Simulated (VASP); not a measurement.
## HfO2: single point with HSE06

Crystal: HfO2.

```
Hf O
1.0
     0.00000    2.52918    2.52918
     2.52918    0.00000    2.52918
     2.52918    2.52918    0.00000
Hf O
1 2
Direct
  0.00000 0.00000 0.00000
  0.25000 0.25000 0.25000
  0.75000 0.75000 0.75000
```

```yaml
Program: VASP 6.6.1
Task: single point
Functional: HSE06
Potentials_or_basis: VASP PAW PBE potentials, release 64 (Hf_pv, O)
Cutoff: 520 eV
k_mesh: 6 × 6 × 6
Occupations: gaussian, width 0.01 eV
Spin: no spin polarisation
```

```
Pressure               : -5.3 GPa
Band gap on the k mesh : 5.36 eV
```

Levels at points of the mesh, in eV from the valence-band top:
```tsv
k point	band 8	band 9	band 10	band 11	band 12	band 13	band 14	band 15
(0.00, 0.00, 0.00)	-5.83	-0.67	-0.67	-0.67	5.49	5.49	7.47	12.46
(0.50, 0.00, 0.00)	-3.31	-2.97	-2.03	-2.03	6.27	6.27	8.73	10.72
(0.50, 0.50, 0.00)	-3.81	-1.66	-1.66	0.00	5.36	7.30	8.36	9.95
```

Wall time 37 min on 2 MPI ranks on Intel(R) Xeon(R) Platinum 8259CL CPU @ 2.50GHz (Skylake/Cascade Lake), with other jobs on the host, peak memory 0.26 GiB a rank.

Caveat: the cell stands under tension; the PAW data sets were made with another functional, which shifts forces and pressure a little; spin-orbit coupling is left out, which moves the levels of the heavy elements. A k mesh can miss the band edges.
